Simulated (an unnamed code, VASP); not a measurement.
# S: VASP beside the unnamed code

The input INCAR:

```
  PREC = Accurate
  ENCUT = 600
  EDIFF = 1E-7
  ISMEAR = 0
  SIGMA = 0.1
  LREAL = False
  LASPH = True
  NELM = 100
  ALGO = Normal
  ISIF = 3
  LWAVE = False
  LCHARG = False
  GGA = PS
  IBRION = 2
  NSW = 100
  EDIFFG = -0.01
```

The input KPOINTS:

```
Automatic mesh
0
Gamma
  21 21 16
```

POSCAR

```
S
1.0
    3.2427563341      0.0000000000      0.0000000000
   -1.6213781670      2.8083093636      0.0000000000
    0.0000000000      0.0000000000      3.5165936011
S
2
Direct
    0.3333333333      0.6666666667      0.2500000000
    0.6666666667      0.3333333333      0.7500000000
```

Input for the unnamed code:

```yaml
crystal:
  lattice:
    - [3.2427563341, 0.0, 0.0]
    - [-1.621378167, 2.8083093636, 0.0]
    - [0.0, 0.0, 3.5165936011]
  atoms:
    - { symbol: S, position: [0.3333333333, 0.6666666667, 0.25] }
    - { symbol: S, position: [0.6666666667, 0.3333333333, 0.75] }
basis:
  ecutwfc: 420
kpoints:
  mp_grid: { grid: [21, 21, 16] }
hamiltonian:
  xc: pbesol
scf:
  occupations: { method: gaussian, width: 0.1 }
output:
  forces: true
  stress: true
  eigenvalues: true
relax:
  adjacent_minimum: "off"
  f_tol: 0.01
  max_steps: 80
  cell: { stress_tol: 0.05 }
```

Alike in both runs: task relaxation of cell and atoms; functional PBEsol; k mesh 21 × 21 × 16; occupations gaussian, width 0.1 eV; no spin polarisation.

```csv
,VASP,unnamed code
version,VASP 6.6.1,unnamed code
potentials or method,"VASP PAW PBE potentials, release 64 (S)","scalar-relativistic, plane waves, PAW"
plane-wave cutoff (eV),600,420
valence electrons in the cell,12,12
```

VASP gave:

| Item | Value |
| --- | --- |
| gap on the k mesh at the Fermi level, each at its own relaxed structure (eV) | none |
| relaxed volume (Å³/atom) | 16.08 |
| relaxed length of the cell vector where the two differ most in proportion (Å) | 3.474 |

**Question.** Estimate the unnamed code's values.

**Answer.** gap on the k mesh at the Fermi level, each at its own relaxed structure (eV): none; relaxed volume (Å³/atom): 16.07; relaxed length of the cell vector where the two differ most in proportion (Å): 3.471.

VASP's potentials were made for PBE, not for PBEsol. A gap of «none» marks a metal or a gap that the smearing closes.
